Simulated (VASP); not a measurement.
Wanted: the native input for a VASP 6.6.1 run.

```
Task                   : single point
Functional             : PBE
Potentials or basis    : VASP PAW PBE potentials, release 64 (Cd, Te)
Cutoff                 : 500 eV
k mesh                 : 8 × 8 × 8
Occupations            : gaussian, width 0.01 eV
Spin                   : no spin polarisation
Dipole correction      : no
Further INCAR settings : ALGO = Normal; EDIFF = 1e-06; NBANDS = 16
```

The structure of CdTe lies in POSCAR:

```
CdTe
1.0
    0.0000000000      3.2799012430      3.2799012430
    3.2799012430      0.0000000000      3.2799012430
    3.2799012430      3.2799012430      0.0000000000
Cd Te
1 1
Direct
    0.0000000000      0.0000000000      0.0000000000
    0.2500000000      0.2500000000      0.2500000000
```

These files were run (other wordings do the same):

INCAR

```
SYSTEM = CdTe
PREC = Accurate
ENCUT = 500
EDIFF = 1E-6
ISMEAR = 0
SIGMA = 0.01
LREAL = .FALSE.
LASPH = .TRUE.
NELM = 120
ALGO = Normal
ISIF = 2
LWAVE = .FALSE.
LCHARG = .FALSE.
GGA = PE
NBANDS = 16
GGA_COMPAT = .FALSE.
```

KPOINTS

```
regular mesh
0
G
  8 8 8
  0 0 0
```

Potentials or basis: VASP PAW PBE potentials, release 64 (Cd, Te).

The run is started by

```bash
$ cat potpaw_PBE.64/Cd/POTCAR potpaw_PBE.64/Te/POTCAR > POTCAR
$ mpirun -np 1 vasp_std > vasp.out
```

It gave:

```
Pressure               : 1.1 GPa
Band gap on the k mesh : 0.66 eV, direct
```

Caveat: spin-orbit coupling is left out, which moves the levels of the heavy elements.

It took 48 s on 1 thread of Intel Xeon 8259CL (shared host), peak memory 0.21 GiB.
